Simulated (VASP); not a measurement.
# Ta (P6_3/mmc) in VASP: a series of runs

Runs on Ta. Level: PBEsol. Tasks: single point.

All numbers are computed with VASP 6.6.1; they aren't measurements. Logs are shortened: lines on timing, memory, paths and dates and some standing lists are left out, and cuts for length are marked.

### Step 1. The cell of the first run

Symmetry: P6_3/mmc, No. 194, hexagonal system. The conventional cell has a = 2.867 Å, b = 2.867 Å, c = 5.321 Å, α = 90.00°, β = 90.00°, γ = 120.00°. Within 3.8 Å of Ta (site symmetry -6m2) lie 12 Ta at 2.87 to 3.13 Å.

This isn't the form of Ta at room conditions, which is bcc.

### Step 2. Single point, PBEsol (strain +0.0450 x Voigt [0, 0, 1, 0, 0, 0])

Contents of INCAR:

```
ALGO = Fast ; EDIFF = 1E-6
ENCUT = 520 ; GGA = PS
ISIF = 2 ; ISMEAR = 0
LASPH = T ; LCHARG = F
LREAL = F ; LWAVE = F
NBANDS = 18 ; NELM = 80
PREC = Accurate ; SIGMA = 0.15
```

Contents of KPOINTS:

```
k-points
0
Gamma
  24 24 12
```

Contents of POSCAR:

```
Ta
1.0
    2.8669354486      0.0000000000      0.0000000000
   -1.4334677243      2.4828389295      0.0000000000
    0.0000000000      0.0000000000      5.3205285921
Ta
2
Direct
    0.6666666667      0.3333333333      0.7500000000
    0.3333333333      0.6666666667      0.2500000000
```

Potentials or basis: VASP PAW PBE potentials, release 64 (Ta_pv).

Started as:

```sh
cat potpaw_PBE.64/Ta_pv/POTCAR > POTCAR
mpirun -np 1 vasp_std > vasp.out
```

OUTCAR:

```text
EDIFF = 1E-6
   ENCUT = 520
   GGA = PS
   ISIF = 2
   ISMEAR = 0
   LASPH = T
   LREAL = F
   NELM = 80
   PREC = Accurate

 ion  position               nearest neighbor table
   1  0.667  0.333  0.750-   2 3.13   2 3.13   2 3.13   2 3.13   2 3.13   2 3.13
   2  0.333  0.667  0.250-   1 3.13   1 3.13   1 3.13   1 3.13   1 3.13   1 3.13

  LATTYP: Found a hexagonal cell.
 ALAT       =     2.8669354486
 C/A-ratio  =     1.8558243419

  Lattice vectors:

 A1 = (   2.8669354486,   0.0000000000,   0.0000000000)
 A2 = (  -1.4334677243,   2.4828389295,   0.0000000000)
 A3 = (   0.0000000000,   0.0000000000,   5.3205285921)

Analysis of symmetry for initial positions (statically):
=====================================================================
 Subroutine PRICEL returns:
 Original cell was already a primitive cell.

 Routine SETGRP: Setting up the symmetry group for a
 hexagonal supercell.

 Subroutine GETGRP returns: Found 24 space group operations
 (whereof 12 operations were pure point group operations)
 out of a pool of 24 trial point group operations.

The static configuration has the point symmetry D_3d.
 The point group associated with its full space group is D_6h.

Analysis of symmetry for dynamics (positions and initial velocities):
=====================================================================
 Subroutine PRICEL returns:
 Original cell was already a primitive cell.

 Routine SETGRP: Setting up the symmetry group for a
 hexagonal supercell.

 Subroutine GETGRP returns: Found 24 space group operations
 (whereof 12 operations were pure point group operations)
 out of a pool of 24 trial point group operations.

The dynamic configuration has the point symmetry D_3d.
 The point group associated with its full space group is D_6h.

 Subroutine INISYM returns: Found 24 space group operations
 (whereof 12 operations are pure point group operations),
 and found     1 'primitive' translations

----------------------------------------------------------------------------------------

                                     Primitive cell

  volume of cell :      37.8723

  direct lattice vectors                    reciprocal lattice vectors
     2.866935449  0.000000000  0.000000000     0.348804505  0.201382375  0.000000000
    -1.433467724  2.482838930  0.000000000     0.000000000  0.402764750  0.000000000
     0.000000000  0.000000000  5.320528592     0.000000000  0.000000000  0.187951250

  length of vectors
     2.866935449  2.866935449  5.320528592     0.402764750  0.402764750  0.187951250

  position of ions in fractional coordinates (direct lattice)
     0.666666667  0.333333333  0.750000000
     0.333333333  0.666666667  0.250000000

  ion indices of the primitive-cell ions
   primitive index   ion index
                 1           1
                 2           2

----------------------------------------------------------------------------------------

 KPOINTS: k-points

Automatic generation of k-mesh.
 Grid dimensions read from file:
 generate k-points for:   24   24   12

 Generating k-lattice:

  Cartesian coordinates                     Fractional coordinates (reciprocal lattice)
     0.014533521  0.008390932  0.000000000     0.041666667  0.000000000  0.000000000
     0.000000000  0.016781865  0.000000000     0.000000000  0.041666667  0.000000000
     0.000000000  0.000000000  0.015662604     0.000000000  0.000000000  0.083333333

  Length of vectors
     0.016781865  0.016781865  0.015662604

  Shift w.r.t. Gamma in fractional coordinates (k-lattice)
     0.000000000  0.000000000  0.000000000

 Subroutine IBZKPT returns following result:
 ===========================================

 Found    427 irreducible k-points:

 Following reciprocal coordinates:
            Coordinates               Weight
  0.000000  0.000000  0.000000      1.000000
  0.041667 -0.000000  0.000000      6.000000
  0.083333 -0.000000  0.000000      6.000000
  0.125000 -0.000000  0.000000      6.000000
  0.166667  0.000000  0.000000      6.000000
  0.208333  0.000000  0.000000      6.000000
[... 16 lines left out ...]
  0.416667  0.041667  0.000000     12.000000
  0.458333  0.041667  0.000000     12.000000
 [... further k-points ...]
   k-points           NKPTS =    427   k-points in BZ     NKDIM =    427   number of bands    NBANDS=     18
   number of dos      NEDOS =    301   number of ions     NIONS =      2
   total plane-waves  NPLWV =  23040
   dimension x,y,z NGX =    24 NGY =   24 NGZ =   40
   dimension x,y,z NGXF=    48 NGYF=   48 NGZF=   80
   ions per type =               2
   NGX,Y,Z   is equivalent  to a cutoff of  13.92, 13.92, 12.50 a.u.
   NGXF,Y,Z  is equivalent  to a cutoff of  27.83, 27.83, 25.00 a.u.
 SYSTEM =  unknown system
   PREC   = accura    normal or accurate (medium, high low for compatibility)
   ISTART =      0    job   : 0-new  1-cont  2-samecut
   ICHARG =      2    charge: 1-file 2-atom 10-const
   ISPIN  =      1    spin polarized calculation?
   LNONCOLLINEAR =      F non collinear calculations
   LSORBIT =      F    spin-orbit coupling
   LASPH  =      T    aspherical Exc in radial PAW
   ENCUT  =  520.0 eV  38.22 Ry    6.18 a.u.   5.33  5.33  9.89*2*pi/ulx,y,z
   NELM   =     80;   NELMIN=  2; NELMDL= -5     # of ELM steps
   EDIFF  = 0.1E-05   stopping-criterion for ELM
   LREAL  =      F    real-space projection
   EDIFFG = 0.1E-04   stopping-criterion for IOM
   NSW    =      0    number of steps for IOM
   IBRION =     -1    ionic relax: 0-MD 1-quasi-New 2-CG
   NFREE  =      0    steps in history (QN), initial steepest desc. (CG)
   ISIF   =      2    stress and relaxation
   ISYM   =      2    0-nonsym 1-usesym 2-fastsym
   POTIM  = 0.5000    time-step for ionic-motion
   TEBEG  =    0.0;   TEEND  =   0.0 temperature during run
   PSTRESS=    0.0 pullay stress
   NELECT =      22.0000    total number of electrons
   NUPDOWN=      -1.0000    fix difference up-down
   EMIN   =  10.00;   EMAX   =-10.00  energy-range for DOS
   EFERMI =   0.00;   METHOD = LEGACY
   ISMEAR =     0;   SIGMA  =   0.15  broadening in eV -4-tet -1-fermi 0-gaus
   EFERMI_NEDOS =   21; number of points for ismear=-14 and -15
   IALGO  =     68    algorithm
   IMIX   =      4    mixing-type and parameters
     AMIX     =   0.40;   BMIX     =  1.00
[... 23 lines left out ...]
  ---------------------------------------------------
  ext. energy  EPLUGINS =         0.00000000
  ---------------------------------------------------
  free energy    TOTEN  =       -24.45732901 eV

  energy without entropy =      -24.42666194  energy(sigma->0) =      -24.44199548

 E-fermi :   5.3090     XC(G=0): -12.4517

 val. band max:        5.3052143966   @ k =   0.3333   0.2083   0.2500
 cond. band min:       5.3093703969   @ k =   0.2500   0.2083   0.0833
 fundamental gap:      0.0041560003
 Fermi energy:         5.3090199361

 k-point     1 :       0.0000    0.0000    0.0000
  band No.  band energies     occupation
      1     -29.1499      2.00000
      2     -28.4453      2.00000
      3     -28.1841      2.00000
      4     -28.1841      2.00000
      5     -28.1218      2.00000
      6     -28.1218      2.00000
[... 10 lines left out ...]
     17      10.4923      0.00000
     18      10.4923      0.00000

 k-point     2 :       0.0417   -0.0000    0.0000
  band No.  band energies     occupation
      1     -29.1444      2.00000
      2     -28.4452      2.00000
      3     -28.2045      2.00000
      4     -28.1894      2.00000
      5     -28.1427      2.00000
      6     -28.1258      2.00000
[... 10 lines left out ...]
     17      10.5166      0.00000
     18      10.6283      0.00000

 k-point     3 :       0.0833   -0.0000    0.0000
  band No.  band energies     occupation
      1     -29.1281      2.00000
      2     -28.4449      2.00000
      3     -28.2641      2.00000
      4     -28.2047      2.00000
      5     -28.2032      2.00000
      6     -28.1374      2.00000
[... 10 lines left out ...]
     17      10.5756      0.00000
     18      10.9784      0.00000

 k-point     4 :       0.1250   -0.0000    0.0000
  band No.  band energies     occupation
      1     -29.1018      2.00000
      2     -28.4448      2.00000
      3     -28.3583      2.00000
      4     -28.2981      2.00000
      5     -28.2289      2.00000
      6     -28.1560      2.00000
[... 10 lines left out ...]
     17      10.6423      0.00000
     18      11.4560      0.00000

 k-point     5 :       0.1667    0.0000    0.0000
  band No.  band energies     occupation
      1     -29.0666      2.00000
      2     -28.4800      2.00000
      3     -28.4455      2.00000
      4     -28.4192      2.00000
      5     -28.2599      2.00000
      6     -28.1804      2.00000
[... 10 lines left out ...]
     17      10.6958      0.00000
     18      12.0041      0.00000

 k-point     6 :       0.2083    0.0000    0.0000
  band No.  band energies     occupation
      1     -29.0240      2.00000
      2     -28.6199      2.00000
      3     -28.5568      2.00000
      4     -28.4477      2.00000
      5     -28.2954      2.00000
      6     -28.2090      2.00000
[... 10 lines left out ...]
     17      10.7267      0.00000
     18      12.5862      0.00000

 k-point     7 :       0.2500   -0.0000    0.0000
  band No.  band energies     occupation
      1     -28.9761      2.00000
      2     -28.7680      2.00000
      3     -28.7009      2.00000
      4     -28.4522      2.00000
      5     -28.3330      2.00000
      6     -28.2398      2.00000
[... 10 lines left out ...]
     17      10.7344      0.00000
     18      12.9094      0.00000

 k-point     8 :       0.2917   -0.0000    0.0000
  band No.  band energies     occupation
      1     -28.9250      2.00000
      2     -28.9139      2.00000
      3     -28.8415      2.00000
      4     -28.4597      2.00000
      5     -28.3701      2.00000
      6     -28.2707      2.00000
[... 10 lines left out ...]
     17      10.7236      0.00000
     18      12.7099      0.00000
[... 229 lines left out ...]
     17      10.6473      0.00000
     18      12.8085      0.00000

 k-point    20 :       0.2917    0.0417    0.0000
  band No.  band energies     occupation
      1     -28.9819      2.00000
      2     -28.9091      2.00000
      3     -28.8962      2.00000
      4     -28.4652      2.00000
      5     -28.3965      2.00000
      6     -28.2962      2.00000
[... 10 lines left out ...]
     17      10.6238      0.00000
     18      12.6691      0.00000

 k-point    21 :       0.3333    0.0417    0.0000
  band No.  band energies     occupation
      1     -29.1046      2.00000
      2     -29.0254      2.00000
      3     -28.8457      2.00000
      4     -28.4777      2.00000
      5     -28.4298      2.00000
      6     -28.3240      2.00000
[... 10 lines left out ...]
     17      10.6678      0.00000
     18      12.6807      0.00000

 k-point    22 :       0.3750    0.0417    0.0000
  band No.  band energies     occupation
      1     -29.2035      2.00000
      2     -29.1190      2.00000
      3     -28.7995      2.00000
      4     -28.4926      2.00000
      5     -28.4567      2.00000
      6     -28.3467      2.00000
[... 10 lines left out ...]
     17      11.4202      0.00000
     18      12.9012      0.00000

 k-point    23 :       0.4167    0.0417    0.0000
  band No.  band energies     occupation
      1     -29.2727      2.00000
      2     -29.1844      2.00000
      3     -28.7625      2.00000
      4     -28.5076      2.00000
      5     -28.4756      2.00000
      6     -28.3627      2.00000
[... 10 lines left out ...]
     17      12.0733      0.00000
     18      13.1670      0.00000

 k-point    24 :       0.4583    0.0417    0.0000
  band No.  band energies     occupation
      1     -29.3083      2.00000
      2     -29.2180      2.00000
      3     -28.7409      2.00000
      4     -28.5177      2.00000
      5     -28.4853      2.00000
      6     -28.3710      2.00000
[... 10 lines left out ...]
     17      12.5112      0.00000
     18      13.0821      0.00000

 [... further k-points ...]

------------------------ aborting loop because EDIFF is reached ----------------------------------------

  FORCE on cell =-STRESS in cart. coord.  units (eV):
  Direction    XX          YY          ZZ          XY          YZ          ZX
  --------------------------------------------------------------------------------------
  -------------------------------------------------------------------------------------
  Total       -1.1153206     -1.1153206     -2.9808352     -0.0000000      0.0000000      0.0000000
  in kB      -47.1833803    -47.1833803   -126.1035478     -0.0000000      0.0000000      0.0000000
  external PRESSURE =     -73.4901028 kB  Pullay stress =       0.0000000 kB

 VOLUME and BASIS-vectors are now :
 -----------------------------------------------------------------------------
  energy-cutoff  :      520.00
  volume of cell :       37.87
      direct lattice vectors                 reciprocal lattice vectors
     2.866935449  0.000000000  0.000000000     0.348804505  0.201382375  0.000000000
    -1.433467724  2.482838930  0.000000000     0.000000000  0.402764750  0.000000000
     0.000000000  0.000000000  5.320528592     0.000000000  0.000000000  0.187951250

 POSITION                                       TOTAL-FORCE (eV/Angst)
 -----------------------------------------------------------------------------------
      1.43347      0.82761      3.99040         0.000000     -0.000000      0.000000
     -0.00000      1.65523      1.33013        -0.000000      0.000000      0.000000
 -----------------------------------------------------------------------------------
    total drift:                               -0.000000      0.000000     -0.000000

  FREE ENERGIE OF THE ION-ELECTRON SYSTEM (eV)
  ---------------------------------------------------
  free  energy   TOTEN  =       -24.4573290099 eV

  energy  without entropy=      -24.4266619410  energy(sigma->0) =      -24.44199548
```

Run time: 2.9 min. Hardware: 1 thread of Intel Xeon Platinum 8488C (Sapphire Rapids), shared host; peak memory 0.35 GiB.

Results:

* Free energy: -24.4573 eV
* Pressure: -7.3 GPa
* Band gap on the k mesh: zero (bands 11 and 12 overlap by 2.34 eV)

Levels at points of the mesh, in eV from the Fermi level:
```
           k point  band 8  band 9  band 10  band 11  band 12  band 13  band 14  band 15
(0.00, 0.00, 0.00)   -4.98   -0.92    -0.39     0.70     0.70     1.16     1.16     3.32
(0.50, 0.00, 0.00)   -3.82   -3.30    -0.57    -0.24     0.35     1.20     5.32     6.75
(0.00, 0.00, 0.50)   -6.41   -1.35    -1.35     0.77     0.77     0.77     0.77     4.50
(0.50, 0.00, 0.50)   -4.26   -2.36    -2.36     1.58     1.58     2.78     2.78     5.27
```

Caveat: the cell differs from its parent crystal (strain +0.0450 x Voigt [0, 0, 1, 0, 0, 0]); the stress differs along the axes, from -13 to -5 GPa; the PAW data sets were made with another functional, which shifts forces and pressure a little; spin-orbit coupling is left out, which moves the levels of the heavy elements.

### Step 3. Single point, PBEsol (strain +0.0525 x Voigt [0, 0, 1, 0, 0, 0])

Contents of INCAR:

```
ALGO = Fast ; EDIFF = 1E-7
ENCUT = 520 ; GGA = PS
ISIF = 2 ; ISMEAR = 0
LASPH = True ; LCHARG = True
LELF = True ; LREAL = False
LVHAR = True ; LWAVE = False
NBANDS = 18 ; NELM = 80
PREC = Accurate ; SIGMA = 0.15
```

KPOINTS is that of step 2.

Edit POSCAR of step 2 so:

```diff
@@ -4,3 +4,3 @@
    -1.4334677243      2.4828389295      0.0000000000
-    0.0000000000      0.0000000000      5.3205285921
+    0.0000000000      0.0000000000      5.3587142040
 Ta
```

Potentials or basis: VASP PAW PBE potentials, release 64 (Ta_pv).

Started as:

```sh
cat potpaw_PBE.64/Ta_pv/POTCAR > POTCAR
mpirun -np 1 vasp_std > vasp.out
```

It took 4 min on 1 thread of Intel Xeon Platinum 8488C (Sapphire Rapids), shared host; peak memory 0.35 GiB.

Results (log left out):

```yaml
Free_energy: -24.4345 eV
Pressure: -8.4 GPa
Band_gap_on_the_k_mesh: zero (bands 11 and 12 overlap by 2.33 eV)
```

Stress tensor (GPa, compression positive):
```
 -5.35   0.00   0.00
  0.00  -5.35   0.00
  0.00   0.00 -14.37
```

Levels at points of the mesh, in eV from the Fermi level:
| k point | band 9 | band 10 | band 11 | band 12 | band 13 | band 14 |
| --- | --- | --- | --- | --- | --- | --- |
| (0.00, 0.00, 0.00) | -0.97 | -0.46 | 0.71 | 0.71 | 1.16 | 1.16 |
| (0.50, 0.00, 0.00) | -3.27 | -0.61 | -0.22 | 0.32 | 1.26 | 5.25 |
| (0.00, 0.00, 0.50) | -1.38 | -1.38 | 0.79 | 0.79 | 0.79 | 0.79 |
| (0.50, 0.00, 0.50) | -2.36 | -2.36 | 1.57 | 1.57 | 2.79 | 2.79 |

Caveat: the cell differs from its parent crystal (strain +0.0525 x Voigt [0, 0, 1, 0, 0, 0]); the stress differs along the axes, from -14 to -5 GPa; the PAW data sets were made with another functional, which shifts forces and pressure a little; spin-orbit coupling is left out, which moves the levels of the heavy elements.

### Step 4. Single point, PBEsol (strain +0.0600 x Voigt [0, 0, 1, 0, 0, 0])

Contents of INCAR:

```
PREC = Accurate ; ENCUT = 520
EDIFF = 1E-7 ; ISMEAR = 0
SIGMA = 0.15 ; LREAL = F
LASPH = T ; NELM = 60
ALGO = Fast ; ISIF = 2
LWAVE = F ; LCHARG = F
GGA = PS ; NBANDS = 18
```

Contents of KPOINTS:

```
regular mesh
0
Gamma
  24 24 12
```

Edit POSCAR of step 3 so:

```diff
@@ -4,3 +4,3 @@
    -1.4334677243      2.4828389295      0.0000000000
-    0.0000000000      0.0000000000      5.3587142040
+    0.0000000000      0.0000000000      5.3968998159
 Ta
```

Started as:

```sh
cat potpaw_PBE.64/Ta_pv/POTCAR > POTCAR
mpirun -np 1 vasp_std > vasp.out
```

Wall time 3 min (1 thread of Intel Xeon Platinum 8488C (Sapphire Rapids), shared host); peak memory 0.35 GiB.

Results (log left out):

```
Free energy            : -24.4087 eV
Pressure               : -9.3 GPa
Band gap on the k mesh : zero (bands 11 and 12 overlap by 2.33 eV)
```

Stress tensor (GPa, compression positive):
```
 -5.96   0.00   0.00
  0.00  -5.96   0.00
  0.00   0.00 -16.06
```

Levels at points of the mesh, in eV from the Fermi level:
| k point | band 8 | band 9 | band 10 | band 11 | band 12 | band 13 | band 14 | band 15 |
| --- | --- | --- | --- | --- | --- | --- | --- | --- |
| (0.00, 0.00, 0.00) | -4.97 | -1.02 | -0.52 | 0.72 | 0.72 | 1.15 | 1.15 | 3.39 |
| (0.50, 0.00, 0.00) | -3.77 | -3.24 | -0.63 | -0.19 | 0.29 | 1.31 | 5.17 | 6.64 |
| (0.00, 0.00, 0.50) | -6.40 | -1.40 | -1.40 | 0.80 | 0.80 | 0.80 | 0.80 | 4.47 |
| (0.50, 0.00, 0.50) | -4.20 | -2.35 | -2.35 | 1.56 | 1.56 | 2.81 | 2.81 | 5.10 |

Caveat: the cell differs from its parent crystal (strain +0.0600 x Voigt [0, 0, 1, 0, 0, 0]); the stress differs along the axes, from -16 to -6 GPa; the PAW data sets were made with another functional, which shifts forces and pressure a little; spin-orbit coupling is left out, which moves the levels of the heavy elements.

### Step 5. Summary

| cell | further INCAR settings | gap on the mesh (eV) | pressure (GPa) |
| --- | --- | --- | --- |
| a = 2.867, b = 2.867, c = 5.321 Å, angles 90.0, 90.0, 120.0°, 2 atoms | ALGO = Fast; EDIFF = 1e-06; NBANDS = 18 | none | -7.3 |
| a = 2.867, b = 2.867, c = 5.359 Å, angles 90.0, 90.0, 120.0°, 2 atoms | ALGO = Fast; EDIFF = 1e-07; NBANDS = 18 | none | -8.4 |
| a = 2.867, b = 2.867, c = 5.397 Å, angles 90.0, 90.0, 120.0°, 2 atoms | ALGO = Fast; EDIFF = 1e-07; NBANDS = 18 | none | -9.3 |

Alike in all rows: task single point; level PBEsol; potentials or basis VASP PAW PBE potentials, release 64 (Ta_pv); no spin polarisation; k mesh 24 × 24 × 12; cutoff (eV) 520; smearing gaussian 0.15 eV.

Caveats: the PAW data sets were made with another functional, which shifts forces and pressure a little; spin-orbit coupling is left out, which moves the levels of the heavy elements; the stress differs along the axes, from -13 to -5 GPa (at least some runs); the stress differs along the axes, from -14 to -5 GPa (at least some runs); the stress differs along the axes, from -16 to -6 GPa (at least some runs).

Absolute energies hang on the potentials; compare differences alone.
